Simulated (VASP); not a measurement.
# Ti2SiSe2 (P6/mmm) in VASP: a series of runs

The runs below take Ti2SiSe2 through relaxation of cell and atoms, single point, with PBE.

Program: VASP 6.6.1. These are calculated values, not measurements. Logs are shortened: lines on timing, memory, paths and dates and some standing lists are left out, and cuts for length are marked.

## (1) The cell of the first run

The structure is hexagonal, space group P6/mmm (No. 191). Conventional cell: a = 4.103 Å, b = 4.103 Å, c = 8.415 Å, α = 90.00°, β = 90.00°, γ = 120.00°. Ti (site symmetry -6m2) has 3 Ti at 2.37 Å and 6 Se at 2.83 Å within 3.1 Å. Si (site symmetry 6/mmm) has 2 Se at 2.67 Å within 3.5 Å. Se (site symmetry 6mm) has 1 Si at 2.67 Å and 6 Ti at 2.83 Å and 1 Se at 3.08 Å within 3.5 Å.

The cell was generated, and may not be a known phase.

## (2) Relaxation of cell and atoms, PBE

Contents of INCAR:

```
PREC = Accurate
ENCUT = 600
EDIFF = 1E-6
ISMEAR = 0
SIGMA = 0.1
LREAL = False
LASPH = True
NELM = 60
ALGO = Normal
ISIF = 3
LWAVE = False
LCHARG = False
GGA = PE
IBRION = 2
NSW = 100
EDIFFG = -0.01
```

Contents of KPOINTS:

```
regular mesh
0
Gamma
  12 12 6
```

Contents of POSCAR:

```
Ti2SiSe2
1.0
    4.1033664724      0.0000000000      0.0000000000
   -2.0516832362      3.5536196061      0.0000000000
    0.0000000000      0.0000000000      8.4148457799
Ti Si Se
2 1 2
Direct
    0.3333333333      0.6666666667      0.5000000000
    0.6666666667      0.3333333333      0.5000000000
    0.0000000000      0.0000000000      0.0000000000
    0.0000000000      0.0000000000      0.6828882846
    0.0000000000      0.0000000000      0.3171117154
```

Potentials or basis: VASP PAW PBE potentials, release 64 (Ti_sv, Si, Se).

On the command line:

```
$ cat potpaw_PBE.64/Ti_sv/POTCAR potpaw_PBE.64/Si/POTCAR potpaw_PBE.64/Se/POTCAR > POTCAR
$ mpirun -np 1 vasp_std > vasp.out
```

OUTCAR:

```text
PREC = Accurate
   ENCUT = 600
   EDIFF = 1E-6
   ISMEAR = 0
   LREAL = False
   LASPH = True
   NELM = 60
   ISIF = 3
   GGA = PE
   IBRION = 2
   NSW = 100
   EDIFFG = -0.01

 ion  position               nearest neighbor table
   1  0.333  0.667  0.500-   2 2.37   2 2.37   2 2.37   5 2.83   4 2.83   5 2.83   4 2.83   5 2.83
                             4 2.83
   2  0.667  0.333  0.500-   1 2.37   1 2.37   1 2.37   5 2.83   4 2.83   4 2.83   5 2.83   4 2.83
                             5 2.83
   3  0.000  0.000  0.000-   4 2.67   5 2.67
   4  0.000  0.000  0.683-   3 2.67   2 2.83   1 2.83   1 2.83   2 2.83   2 2.83   1 2.83
   5  0.000  0.000  0.317-   3 2.67   2 2.83   1 2.83   1 2.83   2 2.83   2 2.83   1 2.83

  LATTYP: Found a hexagonal cell.
 ALAT       =     4.1033664724
 C/A-ratio  =     2.0507175843

  Lattice vectors:

 A1 = (   4.1033664724,   0.0000000000,   0.0000000000)
 A2 = (  -2.0516832362,   3.5536196061,   0.0000000000)
 A3 = (   0.0000000000,   0.0000000000,   8.4148457799)

Analysis of symmetry for initial positions (statically):
=====================================================================
 Subroutine PRICEL returns:
 Original cell was already a primitive cell.

 Routine SETGRP: Setting up the symmetry group for a
 hexagonal supercell.

 Subroutine GETGRP returns: Found 24 space group operations
 (whereof 24 operations were pure point group operations)
 out of a pool of 24 trial point group operations.

The static configuration has the point symmetry D_6h.

Analysis of symmetry for dynamics (positions and initial velocities):
=====================================================================
 Subroutine PRICEL returns:
 Original cell was already a primitive cell.

 Routine SETGRP: Setting up the symmetry group for a
 hexagonal supercell.

 Subroutine GETGRP returns: Found 24 space group operations
 (whereof 24 operations were pure point group operations)
 out of a pool of 24 trial point group operations.

The dynamic configuration has the point symmetry D_6h.

 Subroutine INISYM returns: Found 24 space group operations
 (whereof 24 operations are pure point group operations),
 and found     1 'primitive' translations

----------------------------------------------------------------------------------------

                                     Primitive cell

  volume of cell :     122.7036

  direct lattice vectors                    reciprocal lattice vectors
     4.103366472  0.000000000  0.000000000     0.243702337  0.140701610  0.000000000
    -2.051683236  3.553619606  0.000000000     0.000000000  0.281403220  0.000000000
     0.000000000  0.000000000  8.414845780     0.000000000  0.000000000  0.118837591

  length of vectors
     4.103366472  4.103366472  8.414845780     0.281403220  0.281403220  0.118837591

  position of ions in fractional coordinates (direct lattice)
     0.333333333  0.666666667  0.500000000
     0.666666667  0.333333333  0.500000000
     0.000000000  0.000000000  0.000000000
     0.000000000  0.000000000  0.682888285
     0.000000000  0.000000000  0.317111715

  ion indices of the primitive-cell ions
   primitive index   ion index
                 1           1
                 2           2
                 3           3
                 4           4
                 5           5

----------------------------------------------------------------------------------------

 KPOINTS: regular mesh

Automatic generation of k-mesh.
 Grid dimensions read from file:
 generate k-points for:   12   12    6

 Generating k-lattice:
[... 69 lines left out ...]
   ISYM   =      2    0-nonsym 1-usesym 2-fastsym
   POTIM  = 0.5000    time-step for ionic-motion
   TEBEG  =    0.0;   TEEND  =   0.0 temperature during run
   PSTRESS=    0.0 pullay stress
   NELECT =      40.0000    total number of electrons
   NUPDOWN=      -1.0000    fix difference up-down
   EMIN   =  10.00;   EMAX   =-10.00  energy-range for DOS
   EFERMI =   0.00;   METHOD = LEGACY
   ISMEAR =     0;   SIGMA  =   0.10  broadening in eV -4-tet -1-fermi 0-gaus
   EFERMI_NEDOS =   21; number of points for ismear=-14 and -15
   IALGO  =     38    algorithm
   IMIX   =      4    mixing-type and parameters
     AMIX     =   0.40;   BMIX     =  1.00
     AMIX_MAG =   1.60;   BMIX_MAG =  1.00
  volume/ion in A,a.u.               =      24.54       165.61
  Fermi-wavevector in a.u.,A,eV,Ry     =   1.126702  2.129158 17.272013  1.269457
  Thomas-Fermi vector in A             =   2.263385
   LORBIT       =      0    0 simple, 1 ext, 2 COOP (PROOUT), +10 PAW based schemes
   GGA     = PE    functional components
   LHFCALC =     F    Hartree Fock is set to
   AEXX    =    0.0000 exact exchange contribution
   IVDW    =     0    specifies the selected vdW correction
   LEPSILON=     F    determine dielectric tensor
   LRPA    =     F    only Hartree local field effects (RPA)
 conjugate gradient relaxation of ions
 non-spin polarized calculation
 Gauss-broadening in eV      SIGMA  =   0.10
  energy-cutoff  :      600.00
  volume of cell :      122.70
 maximum number of plane-waves:      4128
 NGX is ok and might be reduce to    36

--------------------------------------- Ionic step        1  -------------------------------------------

 number of electron      40.0000009 magnetization

 Free energy of the ion-electron system (eV)
  ---------------------------------------------------
  ext. energy  EPLUGINS =         0.00000000
  ---------------------------------------------------
  free energy    TOTEN  =       -26.56504123 eV

  energy without entropy =      -26.52731902  energy(sigma->0) =      -26.54618012

------------------------ aborting loop because EDIFF is reached ----------------------------------------

  FORCE on cell =-STRESS in cart. coord.  units (eV):
  Direction    XX          YY          ZZ          XY          YZ          ZX
  --------------------------------------------------------------------------------------
  -------------------------------------------------------------------------------------
  Total       -0.0092922     -0.0092922      0.0487431      0.0000000     -0.0000000      0.0000000
  in kB       -0.1213310     -0.1213310      0.6364529      0.0000000     -0.0000000      0.0000000
  external PRESSURE =       0.1312636 kB  Pullay stress =       0.0000000 kB

 VOLUME and BASIS-vectors are now :
 -----------------------------------------------------------------------------
  energy-cutoff  :      600.00
  volume of cell :      122.70
      direct lattice vectors                 reciprocal lattice vectors
     4.103366472  0.000000000  0.000000000     0.243702337  0.140701610  0.000000000
    -2.051683236  3.553619606  0.000000000     0.000000000  0.281403220  0.000000000
     0.000000000  0.000000000  8.414845780     0.000000000  0.000000000  0.118837591

 POSITION                                       TOTAL-FORCE (eV/Angst)
 -----------------------------------------------------------------------------------
     -0.00000      2.36908      4.20742        -0.000000     -0.000000      0.000000
      2.05168      1.18454      4.20742        -0.000000      0.000000      0.000000
      0.00000      0.00000      0.00000         0.000000     -0.000000      0.000000
      0.00000      0.00000      5.74640         0.000000     -0.000000     -0.010796
      0.00000      0.00000      2.66845         0.000000      0.000000      0.010796
 -----------------------------------------------------------------------------------
    total drift:                                0.000000      0.000000     -0.000000

  FREE ENERGIE OF THE ION-ELECTRON SYSTEM (eV)
  ---------------------------------------------------
  free  energy   TOTEN  =       -26.5650412269 eV

  energy  without entropy=      -26.5273190224  energy(sigma->0) =      -26.54618012

--------------------------------------- Ionic step        2  -------------------------------------------

 number of electron      40.0000009 magnetization

 Free energy of the ion-electron system (eV)
  ---------------------------------------------------
  ext. energy  EPLUGINS =         0.00000000
  ---------------------------------------------------
  free energy    TOTEN  =       -26.56497606 eV

  energy without entropy =      -26.52721911  energy(sigma->0) =      -26.54609758

 E-fermi :   4.5558     XC(G=0):  -9.1413

 val. band max:        4.5549729413   @ k =   0.3333   0.2500   0.1667
 cond. band min:       4.5561507328   @ k =   0.1667  -0.0000   0.3333
 fundamental gap:      0.0011777915
 Fermi energy:         4.5558295750

 k-point     1 :       0.0000    0.0000    0.0000
  band No.  band energies     occupation
      1     -52.2356      2.00000
      2     -51.6930      2.00000
      3     -28.9009      2.00000
      4     -28.9009      2.00000
      5     -28.6982      2.00000
      6     -28.2941      2.00000
[... 637 lines left out ...]
     23       5.5544      0.00000
     24       5.9027      0.00000

 [... further k-points ...]

------------------------ aborting loop because EDIFF is reached ----------------------------------------

  FORCE on cell =-STRESS in cart. coord.  units (eV):
  Direction    XX          YY          ZZ          XY          YZ          ZX
  --------------------------------------------------------------------------------------
  -------------------------------------------------------------------------------------
  Total       -0.0021042     -0.0021042      0.0164928      0.0000000     -0.0000000     -0.0000000
  in kB       -0.0274672     -0.0274672      0.2152882      0.0000000     -0.0000000     -0.0000000
  external PRESSURE =       0.0534513 kB  Pullay stress =       0.0000000 kB

 VOLUME and BASIS-vectors are now :
 -----------------------------------------------------------------------------
  energy-cutoff  :      600.00
  volume of cell :      122.74
      direct lattice vectors                 reciprocal lattice vectors
     4.102998580  0.000000000  0.000000000     0.243724189  0.140714226  0.000000000
    -2.051499290  3.553301002 -0.000000000     0.000000000  0.281428452  0.000000000
     0.000000000 -0.000000000  8.418803276     0.000000000  0.000000000  0.118781728

 POSITION                                       TOTAL-FORCE (eV/Angst)
 -----------------------------------------------------------------------------------
     -0.00000      2.36887      4.20940         0.000000     -0.000000      0.000000
      2.05150      1.18443      4.20940        -0.000000      0.000000      0.000000
     -2.05150      3.55330     -0.00000        -0.000000     -0.000000      0.000000
      2.05150      3.55330      5.74858        -0.000000      0.000000     -0.006761
      0.00000     -0.00000      2.67022         0.000000     -0.000000      0.006761
 -----------------------------------------------------------------------------------
    total drift:                                0.000000      0.000000     -0.000000

  FREE ENERGIE OF THE ION-ELECTRON SYSTEM (eV)
  ---------------------------------------------------
  free  energy   TOTEN  =       -26.5649760567 eV

  energy  without entropy=      -26.5272191057  energy(sigma->0) =      -26.54609758

 reached required accuracy - stopping structural energy minimisation
```

It took 5.2 min on 1 thread of AMD EPYC 9R45 (Zen 5), shared host; peak memory 0.46 GiB.

Results:

```
Free energy                           : -26.5650 eV
Relaxed volume                        : 24.55 Å³/atom
Relaxed cell                          : a = 4.103 Å, b = 4.103 Å, c = 8.419 Å, α = 90.00°, β = 90.00°, γ = 120.00°
Space group after relaxing (to 0.1 Å) : P6/mmm (No. 191)
Ionic steps                           : 2
Pressure after relaxing               : 0.0 GPa
Largest force after relaxing          : 0.007 eV/Å
Band gap on the k mesh                : zero (bands 20 and 21 overlap by 0.60 eV)
```

Forces on the atoms (eV/Å):
```
Ti   0.000  0.000  0.000
Ti   0.000  0.000  0.000
Si   0.000  0.000  0.000
Se   0.000  0.000 -0.007
Se   0.000  0.000  0.007
```

Final structure:
```
Ti Si Se
1.0
     4.10300    0.00000    0.00000
    -2.05150    3.55330    0.00000
     0.00000    0.00000    8.41880
Ti Si Se
2 1 2
Cartesian
  0.0000 2.3689 4.2094
  2.0515 1.1844 4.2094
  -2.0515 3.5533 0.0000
  2.0515 3.5533 5.7486
  0.0000 0.0000 2.6702
```

## (3) Single point, PBE

Contents of INCAR:

```
SYSTEM = Ti2SiSe2
  PREC = Accurate
  ENCUT = 500
  EDIFF = 1E-6
  ISMEAR = 0
  SIGMA = 0.1
  LREAL = .False.
  LASPH = .True.
  NELM = 120
  ALGO = Normal
  ISIF = 2
  LWAVE = .False.
  LCHARG = .False.
  GGA = PE
  NBANDS = 28
  GGA_COMPAT = .False.
```

Contents of KPOINTS:

```
Automatic mesh
0
Gamma
  12 12 6
  0 0 0
```

Contents of POSCAR:

```
Ti2SiSe2
1.0
    4.0994406127      0.0000000000      0.0000000000
   -2.0497203063      3.5502197119      0.0000000000
    0.0000000000      0.0000000000      8.4226116483
Ti Si Se
2 1 2
Direct
    0.3333333333      0.6666666667      0.5000000000
    0.6666666667      0.3333333333      0.5000000000
    0.0000000000      0.0000000000      0.0000000000
    0.0000000000      0.0000000000      0.6827832392
    0.0000000000      0.0000000000      0.3172167608
```

Potentials or basis: VASP PAW PBE potentials, release 64 (Ti_sv, Si, Se).

On the command line:

```
$ cat potpaw_PBE.64/Ti_sv/POTCAR potpaw_PBE.64/Si/POTCAR potpaw_PBE.64/Se/POTCAR > POTCAR
$ mpirun -np 1 vasp_std > vasp.out
```

OUTCAR:

```text
SYSTEM = Ti2SiSe2
   PREC = Accurate
   ENCUT = 500
   EDIFF = 1E-6
   ISMEAR = 0
   LREAL = .False.
   LASPH = .True.
   NELM = 120
   ISIF = 2
   GGA = PE

 ion  position               nearest neighbor table
   1  0.333  0.667  0.500-   2 2.37   2 2.37   2 2.37   5 2.82   4 2.82   5 2.82   4 2.82   5 2.82
                             4 2.82
   2  0.667  0.333  0.500-   1 2.37   1 2.37   1 2.37   5 2.82   4 2.82   4 2.82   5 2.82   4 2.82
                             5 2.82
   3  0.000  0.000  0.000-   4 2.67   5 2.67
   4  0.000  0.000  0.683-   3 2.67   2 2.82   1 2.82   1 2.82   2 2.82   2 2.82   1 2.82
   5  0.000  0.000  0.317-   3 2.67   2 2.82   1 2.82   1 2.82   2 2.82   2 2.82   1 2.82

  LATTYP: Found a hexagonal cell.
 ALAT       =     4.0994406127
 C/A-ratio  =     2.0545758419

  Lattice vectors:

 A1 = (   4.0994406127,   0.0000000000,   0.0000000000)
 A2 = (  -2.0497203063,   3.5502197119,   0.0000000000)
 A3 = (   0.0000000000,   0.0000000000,   8.4226116483)

Analysis of symmetry for initial positions (statically):
=====================================================================
 Subroutine PRICEL returns:
 Original cell was already a primitive cell.

 Routine SETGRP: Setting up the symmetry group for a
 hexagonal supercell.

[... 178 lines left out ...]
 Fermi energy:         4.5645728985

 k-point     1 :       0.0000    0.0000    0.0000
  band No.  band energies     occupation
      1     -52.2261      2.00000
      2     -51.6790      2.00000
      3     -28.8943      2.00000
      4     -28.8943      2.00000
      5     -28.6866      2.00000
      6     -28.2794      2.00000
[... 733 lines left out ...]
     27       7.6713      0.00000
     28       7.8333      0.00000

 [... further k-points ...]

------------------------ aborting loop because EDIFF is reached ----------------------------------------

  FORCE on cell =-STRESS in cart. coord.  units (eV):
  Direction    XX          YY          ZZ          XY          YZ          ZX
  --------------------------------------------------------------------------------------
  -------------------------------------------------------------------------------------
  Total        0.0791624      0.0791624      0.0092244      0.0000000      0.0000000      0.0000000
  in kB        1.0346731      1.0346731      0.1205658      0.0000000      0.0000000      0.0000000
  external PRESSURE =       0.7299707 kB  Pullay stress =       0.0000000 kB

 VOLUME and BASIS-vectors are now :
 -----------------------------------------------------------------------------
  energy-cutoff  :      500.00
  volume of cell :      122.58
      direct lattice vectors                 reciprocal lattice vectors
     4.099440613  0.000000000  0.000000000     0.243935721  0.140836354  0.000000000
    -2.049720306  3.550219712  0.000000000     0.000000000  0.281672708  0.000000000
     0.000000000  0.000000000  8.422611648     0.000000000  0.000000000  0.118728019

 POSITION                                       TOTAL-FORCE (eV/Angst)
 -----------------------------------------------------------------------------------
     -0.00000      2.36681      4.21131         0.000000     -0.000000      0.000000
      2.04972      1.18341      4.21131        -0.000000     -0.000000      0.000000
      0.00000      0.00000      0.00000         0.000000     -0.000000      0.000000
      0.00000      0.00000      5.75082        -0.000000      0.000000     -0.000174
      0.00000      0.00000      2.67179        -0.000000     -0.000000      0.000174
 -----------------------------------------------------------------------------------
    total drift:                                0.000000     -0.000000      0.000000

  FREE ENERGIE OF THE ION-ELECTRON SYSTEM (eV)
  ---------------------------------------------------
  free  energy   TOTEN  =       -26.5646456423 eV

  energy  without entropy=      -26.5269398846  energy(sigma->0) =      -26.54579276
```

Wall time 9 min (1 thread of Intel Xeon 8481C, shared host); peak memory 0.38 GiB.

What came out:

```
Free energy            : -26.5646 eV
Pressure               : 0.1 GPa
Band gap on the k mesh : zero (bands 20 and 21 overlap by 0.60 eV)
```

Levels at points of the mesh, in eV from the Fermi level:
```tsv
k point	band 17	band 18	band 19	band 20	band 21	band 22	band 23	band 24
(0.00, 0.00, 0.00)	-2.56	-0.68	-0.68	-0.03	0.91	0.91	1.43	1.43
(0.50, 0.00, 0.00)	-3.31	-1.37	-0.83	-0.41	0.01	0.95	1.02	1.41
(0.00, 0.00, 0.50)	-0.68	-0.68	-0.63	-0.56	0.91	0.91	1.24	2.03
(0.50, 0.00, 0.50)	-1.12	-1.06	-0.98	-0.35	-0.30	0.82	1.01	1.74
```
